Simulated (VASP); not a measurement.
Write the native input for VASP 6.6.1 that does the following.

| Item | Value |
| --- | --- |
| Task | single point |
| Functional | PBE |
| Potentials or basis | VASP PAW PBE potentials, release 64 (W_sv, C) |
| Cutoff | 520 eV |
| k mesh | 18 × 18 × 16 |
| Occupations | gaussian, width 0.15 eV |
| Spin | no spin polarisation |
| Dipole correction | no |
| Further INCAR settings | ALGO = Normal; EDIFF = 1e-06; NBANDS = 16 |

The structure of WC lies in POSCAR:

```
WC
1.0
    2.9005014360      0.0000000000      0.0000000000
   -1.4502507180      2.5119079273      0.0313988491
    0.0000000000      0.0353625000      2.8290000000
W C
1 1
Direct
    0.0000000000      0.0000000000      0.0000000000
    0.6666666667      0.3333333333      0.5000000000
```

This cell differs from its parent crystal: strain +0.0250 x Voigt [0, 0, 0, 1, 0, 0].

One way to write it, as run:

INCAR

```
PREC     = Accurate       # precision mode
ENCUT    = 520            # plane-wave cutoff, eV
EDIFF    = 1E-6           # SCF threshold, eV
ISMEAR   = 0              # smearing method
SIGMA    = 0.15           # smearing width, eV
LREAL    = False          # projectors in reciprocal space
LASPH    = True           # aspherical terms in the spheres
NELM     = 100            # most SCF steps
ALGO     = Normal         # electronic algorithm
ISIF     = 2              # what is computed and relaxed
LWAVE    = False          # write WAVECAR
LCHARG   = True           # write CHGCAR
GGA      = PE             # functional
LELF     = True           # ELF
LVHAR    = True         
NBANDS   = 16             # bands
```

KPOINTS

```
regular mesh
0
Gamma
  18 18 16
```

Potentials or basis: VASP PAW PBE potentials, release 64 (W_sv, C).

Command:

```console
$ cat potpaw_PBE.64/W_sv/POTCAR potpaw_PBE.64/C/POTCAR > POTCAR
$ mpirun -np 1 vasp_std > vasp.out
```

It gave:

```yaml
Pressure: 9.9 GPa
Largest_force: 0.020 eV/Å
Band_gap_on_the_k_mesh: zero (bands 9 and 10 overlap by 1.22 eV)
```

Caveat: the cell differs from its parent crystal (strain +0.0250 x Voigt [0, 0, 0, 1, 0, 0]); the cell stands under pressure; spin-orbit coupling is left out, which moves the levels of the heavy elements.

It took 110 s on 1 thread of Intel(R) Xeon(R) 6975P-C (Granite Rapids), with other jobs on the host, peak memory 0.53 GiB.
